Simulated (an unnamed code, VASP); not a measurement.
# Ti3Ge8Mo: VASP beside the unnamed code

Contents of INCAR:

```
PREC = Accurate ; ENCUT = 520
EDIFF = 1E-7 ; ISMEAR = 0
SIGMA = 0.2 ; LREAL = F
LASPH = T ; NELM = 100
ALGO = Normal ; ISIF = 2
LWAVE = F ; LCHARG = F
GGA = PE ; NBANDS = 93
```

The input KPOINTS:

```
Automatic mesh
0
Gamma
  6 6 4
```

POSCAR

```
Ti3Ge8Mo
1.0
    2.5093525919     -4.3181469766      0.0000000000
    2.5093525919      4.3181469766      0.0000000000
    0.0000000000      0.0000000000      8.8244477355
Ti Ge Mo
3 8 1
Direct
    1.0000000000      0.5000000000      0.7506120770
    0.5000000000      1.0000000000      0.2493879230
    0.0000000000      0.0000000000      0.5000000000
    0.1620248883      0.3335648976      0.2494222915
    0.6664351024      0.8379751117      0.7505777085
    0.3339506727      0.6660493273      0.5000000000
    0.8322255068      0.1677744932      0.0000000000
    0.6660493273      0.3339506727      0.5000000000
    0.1677744932      0.8322255068      0.0000000000
    0.8379751117      0.6664351024      0.2494222915
    0.3335648976      0.1620248883      0.7505777085
    0.5000000000      0.5000000000      0.0000000000
```

Input for the unnamed code:

```yaml
crystal:
  lattice:
    - [2.5093525919, -4.3181469766, 0.0]
    - [2.5093525919, 4.3181469766, 0.0]
    - [0.0, 0.0, 8.8244477355]
  atoms:
    - { symbol: Ti, position: [1.0, 0.5, 0.750612077] }
    - { symbol: Ti, position: [0.5, 1.0, 0.249387923] }
    - { symbol: Ti, position: [0.0, 0.0, 0.5] }
    - { symbol: Ge, position: [0.1620248883, 0.3335648976, 0.2494222915] }
    - { symbol: Ge, position: [0.6664351024, 0.8379751117, 0.7505777085] }
    - { symbol: Ge, position: [0.3339506727, 0.6660493273, 0.5] }
    - { symbol: Ge, position: [0.8322255068, 0.1677744932, 0.0] }
    - { symbol: Ge, position: [0.6660493273, 0.3339506727, 0.5] }
    - { symbol: Ge, position: [0.1677744932, 0.8322255068, 0.0] }
    - { symbol: Ge, position: [0.8379751117, 0.6664351024, 0.2494222915] }
    - { symbol: Ge, position: [0.3335648976, 0.1620248883, 0.7505777085] }
    - { symbol: Mo, position: [0.5, 0.5, 0.0] }
basis:
  ecutwfc: 420
kpoints:
  mp_grid: { grid: [6, 6, 4] }
hamiltonian:
  xc: pbe
scf:
  occupations: { method: gaussian, width: 0.2 }
  lower_state_search: "off"
output:
  forces: true
  stress: true
  eigenvalues: true
```

Alike in both runs: task single point; functional PBE; k mesh 6 × 6 × 4; occupations gaussian, width 0.2 eV; no spin polarisation.

```csv
,VASP,unnamed code
version,VASP 6.6.1,unnamed code
potentials or method,"VASP PAW PBE potentials, release 64 (Ti_sv, Ge_d, Mo_sv)","scalar-relativistic, plane waves, PAW"
plane-wave cutoff (eV),520,420
valence electrons in the cell,162,162
```

|  | VASP | unnamed code | unnamed code less VASP |
| --- | --- | --- | --- |
| gap on the k mesh at the Fermi level (eV) | none | none | - |
| pressure (GPa) | 0.2 | 0.1 | -0.13 |
| traceless stress, the component that is largest in VASP (GPa) | -0.12 | -0.09 | +0.029 |
| rms of the force components (eV/Å) | 0.004 | 0.004 | -0.0002 |

Atom by atom the forces differ by 0.002 eV/Å (rms over components). A gap of «none» marks a metal or a gap that the smearing closes.

How long it took:

- unnamed code: 15 s of wall time on 4 threads of an Intel Xeon Platinum 8259CL (Skylake/Cascade Lake), started by `dft run input.yaml --threads 4 --pin off --max-ram 8192MiB --backend cpu --events-out ev --progress --plain --runs-dir out`.

Each time is that of a single run on a host shared with other jobs, which can slow it. A time includes anything else that the run computed. The unnamed code was a development build.
